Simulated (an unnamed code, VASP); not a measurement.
**Re in VASP and in the unnamed code**

The input INCAR:

```
SYSTEM = Re
ALGO     = Normal         ! electronic algorithm
EDIFF    = 1E-6           ! SCF threshold, eV
ENCUT    = 600            ! plane-wave cutoff, eV
GGA      = PS             ! functional
GGA_COMPAT= .False.      
ISIF     = 2              ! what is computed and relaxed
ISMEAR   = 0              ! smearing method
LASPH    = .True.         ! aspherical terms in the spheres
LCHARG   = .False.        ! write CHGCAR
LREAL    = .False.        ! projectors in reciprocal space
LWAVE    = .False.        ! write WAVECAR
NBANDS   = 14             ! bands
NELM     = 120            ! most SCF steps
PREC     = Accurate       ! precision mode
SIGMA    = 0.1            ! smearing width, eV
```

The input KPOINTS:

```
k-points
0
Gamma
  9 9 4
  0 0 0
```

File POSCAR:

```
Re
1.0
    2.7610000000      0.0000000000      0.0000000000
   -1.3805000000      2.3910961398      0.0000000000
    0.0000000000      0.0000000000      4.4560000000
Re
2
Direct
    0.3333333333      0.6666666667      0.2500000000
    0.6666666667      0.3333333333      0.7500000000
```

Input for the unnamed code:

```yaml
crystal:
  lattice:
    - [2.761, 0.0, 0.0]
    - [-1.3805, 2.3910961398, 0.0]
    - [0.0, 0.0, 4.456]
  atoms:
    - { symbol: Re, position: [0.3333333333, 0.6666666667, 0.25] }
    - { symbol: Re, position: [0.6666666667, 0.3333333333, 0.75] }
basis:
  ecutwfc: 420
kpoints:
  mp_grid: { grid: [9, 9, 4] }
hamiltonian:
  xc: pbesol
scf:
  occupations: { method: gaussian, width: 0.1 }
output:
  forces: true
  stress: true
  eigenvalues: true
```

Alike in both runs: task single point; functional PBEsol; k mesh 9 × 9 × 4; occupations gaussian, width 0.1 eV; no spin polarisation.

|  | VASP | unnamed code |
| --- | --- | --- |
| version | VASP 6.6.1 | unnamed code |
| potentials or method | VASP PAW PBE potentials, release 64 (Re) | scalar-relativistic, plane waves, PAW |
| plane-wave cutoff (eV) | 600 | 420 |
| valence electrons in the cell | 14 | 30 |

|  | VASP | unnamed code | unnamed code less VASP |
| --- | --- | --- | --- |
| gap on the k mesh at the Fermi level (eV) | none | none | - |
| pressure (GPa) | -4.1 | -4.2 | -0.09 |
| traceless stress, the component that is largest in VASP (GPa) | -0.15 | -0.05 | +0.105 |

VASP's potentials were made for PBE, not for PBEsol. A gap of «none» marks a metal or a gap that the smearing closes. The functional is the same, so the differences come from potentials, cutoffs and numerics. VASP's potentials hold 14 valence electrons a cell and the unnamed code's 30, so a difference there can come from the potentials and not from the codes.

Spin-orbit coupling is off throughout.

Cost of the runs:

|  | VASP | unnamed code |
| --- | --- | --- |
| wall time | not given | 0.38 s |
| run on | 1 core | 2 threads |
| processor | Intel Xeon 8259CL | AMD EPYC 9R45 (Zen 5) |
| launch command | `mpirun -np 1 vasp_std > vasp.out` | `dft run input.yaml --threads 2 --pin off --max-ram 5120MiB --backend cpu --events-out ev --progress --plain --runs-dir out` |

Each time is that of a single run on a host shared with other jobs, which can slow it. A run may also have computed things that aren't shown. The unnamed code was a development build.
